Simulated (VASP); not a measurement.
Input of a VASP 6.6.1 run:

INCAR

```
  PREC = Accurate
  ENCUT = 520
  EDIFF = 1E-6
  ISMEAR = -1
  SIGMA = 0.02
  LREAL = False
  LASPH = True
  NELM = 100
  ALGO = Normal
  ISIF = 2
  LWAVE = False
  LCHARG = False
  GGA = PE
  NBANDS = 12
```

Contents of KPOINTS:

```
Automatic mesh
0
Gamma
  8 8 8
```

POSCAR

```
As
1.0
    1.8815830591      1.0863324857      3.5613725952
   -1.8815830591      1.0863324857      3.5613725952
    0.0000000000     -2.1726649714      3.5613725952
As
2
Direct
    0.7738769962      0.7738769962      0.7738769962
    0.2261230038      0.2261230038      0.2261230038
```

Potentials or basis: VASP PAW PBE potentials, release 64 (As).

Run with:

```console
$ cat potpaw_PBE.64/As/POTCAR > POTCAR
$ mpirun -np 1 vasp_std > vasp.out
```

Task: Predict the largest force.

Result: 0.321 eV/Å.

Task: Predict the band gap on the k mesh.

Result: Zero (bands 5 and 6 overlap by 0.53 eV).

Task: Estimate the pressure.

Result: 3.0 GPa.

Stress tensor (GPa, compression positive):
```
3.37 0.00 0.00
0.00 3.37 0.00
0.00 0.00 2.32
```

Caveat: the cell stands under pressure.

Run time: the PBE single point behind this (2 atoms in its input) took 36 s on one MPI rank of Intel Xeon Platinum 8488C (Sapphire Rapids). The host was shared, so the time is rough.
